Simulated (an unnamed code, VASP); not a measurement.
**P: VASP beside the unnamed code**

Contents of POSCAR:

```
P
1.0
    1.6739534227      0.9664574592      3.1296800121
   -1.6739534227      0.9664574592      3.1296800121
    0.0000000000     -1.9329149184      3.1296800121
P
2
Direct
    0.2270802500      0.2270802500      0.2270802500
    0.7729197500      0.7729197500      0.7729197500
```

Contents of INCAR.step1:

```
SYSTEM = P
PREC = Accurate ; ENCUT = 520
ISMEAR = 0 ; SIGMA = 0.15
LREAL = .FALSE. ; LASPH = .TRUE.
NELM = 60 ; NBANDS = 12
GGA = PE ; ALGO = Normal
EDIFF = 1E-4 ; LWAVE = .TRUE.
LCHARG = .FALSE.
```

Contents of INCAR.step2:

```
SYSTEM = P
PREC = Accurate ; ENCUT = 520
EDIFF = 1E-6 ; ISMEAR = 0
SIGMA = 0.15 ; LREAL = .FALSE.
LASPH = .TRUE. ; NELM = 60
ALGO = Normal ; ISIF = 2
LWAVE = .FALSE. ; LCHARG = .FALSE.
METAGGA = R2SCAN ; LMIXTAU = .TRUE.
NBANDS = 12 ; ISTART = 1
```

The input KPOINTS:

```
regular mesh
0
G
  18 18 18
  0 0 0
```

Input for the unnamed code:

```yaml
crystal:
  lattice:
    - [1.6739534227, 0.9664574592, 3.1296800121]
    - [-1.6739534227, 0.9664574592, 3.1296800121]
    - [0.0, -1.9329149184, 3.1296800121]
  atoms:
    - { symbol: P, position: [0.22708025, 0.22708025, 0.22708025] }
    - { symbol: P, position: [0.77291975, 0.77291975, 0.77291975] }
basis:
  ecutwfc: 500
kpoints:
  mp_grid: { grid: [18, 18, 18] }
hamiltonian:
  xc: r2scan
scf:
  occupations: { method: gaussian, width: 0.15 }
output:
  forces: true
  stress: true
  eigenvalues: true
```

Change from the starting cell: strain -0.030 along x and y, +0.000 along z, atoms carried along.

Alike in both runs: task single point; functional r2SCAN; k mesh 18 × 18 × 18; occupations gaussian, width 0.15 eV; no spin polarisation.

|  | VASP | unnamed code |
| --- | --- | --- |
| version | VASP 6.6.1 | unnamed code |
| potentials or method | VASP PAW PBE potentials, release 64 (P) | scalar-relativistic, plane waves, PAW |
| plane-wave cutoff (eV) | 520 | 500 |
| valence electrons in the cell | 10 | 10 |

The unnamed code gave:

```
gap on the k mesh at the Fermi level (eV)                     : none
pressure (GPa)                                                : 8.2
traceless stress, the component that is largest in VASP (GPa) : -4.22
rms of the force components (eV/Å)                            : 0.253
```

Which values does VASP return?

gap on the k mesh at the Fermi level (eV): none; pressure (GPa): 7.5; traceless stress, the component that is largest in VASP (GPa): -4.03; rms of the force components (eV/Å): 0.193.

VASP's potentials were made for PBE, not for r2SCAN. Atom by atom the forces differ by 0.060 eV/Å (rms over components). A gap of «none» marks a metal or a gap that the smearing closes. The functional is the same, so the differences come from potentials, cutoffs and numerics.

Time and hardware:

- unnamed code: 10 s of wall time on 1 thread of an Intel Xeon 6975P-C (Granite Rapids), started by `dft run input.yaml --threads 1 --pin off --max-ram 2560MiB --backend cpu --events-out ev --progress --plain --runs-dir out`.

Each run was timed once on a shared host, so it is rough. A run may also have computed things that aren't shown. The unnamed code was a development build.
